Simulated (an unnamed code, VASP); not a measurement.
CaGeH4: VASP beside the unnamed code

```
CELL_PARAMETERS angstrom
4.89613 0.00000 0.00000
0.00000 4.89613 0.00000
0.00000 0.00000 6.18857
ATOMIC_POSITIONS crystal
Ca 0.00000 0.00000 0.00000
Ca 0.50000 0.50000 0.00000
Ge 0.00000 0.00000 0.50000
Ge 0.50000 0.50000 0.50000
H 0.35816 0.85816 0.28351
H 0.14184 0.35816 0.28351
H 0.64184 0.14184 0.28351
H 0.85816 0.64184 0.28351
H 0.35816 0.14184 0.71649
H 0.14184 0.64184 0.71649
H 0.64184 0.85816 0.71649
H 0.85816 0.35816 0.71649
```

Alike in both runs: task relaxation of cell and atoms; functional PBE; k mesh 4 × 4 × 4; occupations gaussian, width 0.1 eV; no spin polarisation.

|  | VASP | unnamed code |
| --- | --- | --- |
| version | VASP 6.6.1 | unnamed code |
| potentials or method | VASP PAW PBE potentials, release 64 (Ca_sv, Ge_d, H) | scalar-relativistic, plane waves, PAW |
| plane-wave cutoff (eV) | 500 | 420 |
| valence electrons in the cell | 56 | 56 |

|  | VASP | unnamed code | unnamed code less VASP |
| --- | --- | --- | --- |
| gap on the k mesh at the Fermi level, each at its own relaxed structure (eV) | none | none | - |
| relaxed volume (Å³/atom) | 11.57 | 11.59 | +0.018 |
| relaxed length of the cell vector where the two differ most in proportion (Å) | 5.597 | 5.587 | -0.0101 |

A gap of «none» marks a metal or a gap that the smearing closes.

Run times:

- unnamed code: 41 s of wall time on 1 thread of an Arm Neoverse V2, started by `dft run input.yaml --threads 1 --pin off --max-ram 2560MiB --backend cpu --events-out ev --progress --plain --runs-dir out`.

Each time is that of a single run on a host shared with other jobs, which can slow it. The unnamed code's time covers its whole relaxation, of 7 steps. The unnamed code was a development build.
